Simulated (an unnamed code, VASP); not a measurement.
ZnO in VASP and in the unnamed code

Contents of POSCAR:

```
ZnO
1.0
    0.0000000000      2.1337703972      2.1337703972
    2.1337703972      0.0000000000      2.1337703972
    2.1337703972      2.1337703972      0.0000000000
Zn O
1 1
Direct
    0.0000000000      0.0000000000      0.0000000000
    0.5000000000      0.5000000000      0.5000000000
```

File INCAR.step1:

```
SYSTEM = ZnO
ALGO = Normal
EDIFF = 1E-5
ENCUT = 520
GGA = PE
ISIF = 2
ISMEAR = 0
KPAR = 2
LASPH = .TRUE.
LREAL = .FALSE.
LWAVE = .TRUE.
NBANDS = 16
NELM = 60
PREC = Accurate
SIGMA = 0.01
```

Contents of INCAR.step2:

```
SYSTEM = ZnO
AEXX = 0.25
ALGO = Normal
EDIFF = 1E-6
ENCUT = 520
ISIF = 2
ISMEAR = 0
ISTART = 1
KPAR = 2
LASPH = .TRUE.
LCHARG = .TRUE.
LHFCALC = .TRUE.
LMIXTAU = .TRUE.
LREAL = .FALSE.
LVHAR = .TRUE.
LWAVE = .FALSE.
METAGGA = R2SCAN
NBANDS = 16
NELM = 60
PREC = Accurate
PRECFOCK = Normal
SIGMA = 0.01
```

Contents of KPOINTS:

```
k-points
0
G
  8 8 8
  0 0 0
```

Input for the unnamed code:

```yaml
crystal:
  lattice:
    - [0.0, 2.1337703972, 2.1337703972]
    - [2.1337703972, 0.0, 2.1337703972]
    - [2.1337703972, 2.1337703972, 0.0]
  atoms:
    - { symbol: Zn, position: [0.0, 0.0, 0.0] }
    - { symbol: O, position: [0.5, 0.5, 0.5] }
kpoints:
  mp_grid: { grid: [8, 8, 8] }
  band_path:
    path:
      - [0.0, 0.0, 0.0]
      - [0.5, 0.0, 0.5]
      - [0.625, 0.25, 0.625]
      - [0.375, 0.375, 0.75]
      - [0.5, 0.5, 0.5]
      - [0.5, 0.25, 0.75]
      - [0.0, 0.0, 0.5]
    npoints: 1
hamiltonian:
  xc: r2scan0
scf:
  occupations: { method: fixed }
  n_extra_bands: 4
output:
  forces: true
  stress: true
  eigenvalues: true
```

Alike in both runs: task single point; functional r2SCAN0; k mesh 8 × 8 × 8; no spin polarisation.

|  | VASP | unnamed code |
| --- | --- | --- |
| version | VASP 6.6.1 | unnamed code |
| potentials or method | VASP PAW PBE potentials, release 64 (Zn, O) | plane waves, PAW |
| plane-wave cutoff (eV) | 520 | 500 |
| occupations | gaussian, width 0.01 eV | fixed |
| valence electrons in the cell | 18 | 18 |

The unnamed code gave:

- gap on the k mesh at the Fermi level (eV): 3.91
- pressure (GPa): -3.9

Q: Estimate VASP's values.

A: gap on the k mesh at the Fermi level (eV): 3.87; pressure (GPa): -2.4.

VASP's potentials were made for PBE, not for r2SCAN0. The unnamed code's warnings: stress exchange threshold loose, stress scf threshold loose.

How long it took:

- unnamed code: 75 s of wall time on 2 threads (processor not recorded), started by `dft run input.yaml --threads 2 --pin off --max-ram 2211MiB --backend cpu --events-out ev --progress --plain --runs-dir out`.

Each run was timed once on a shared host, so it is rough. A run may also have computed things that aren't shown. The unnamed code was a development build. These times show the scale of the cost.
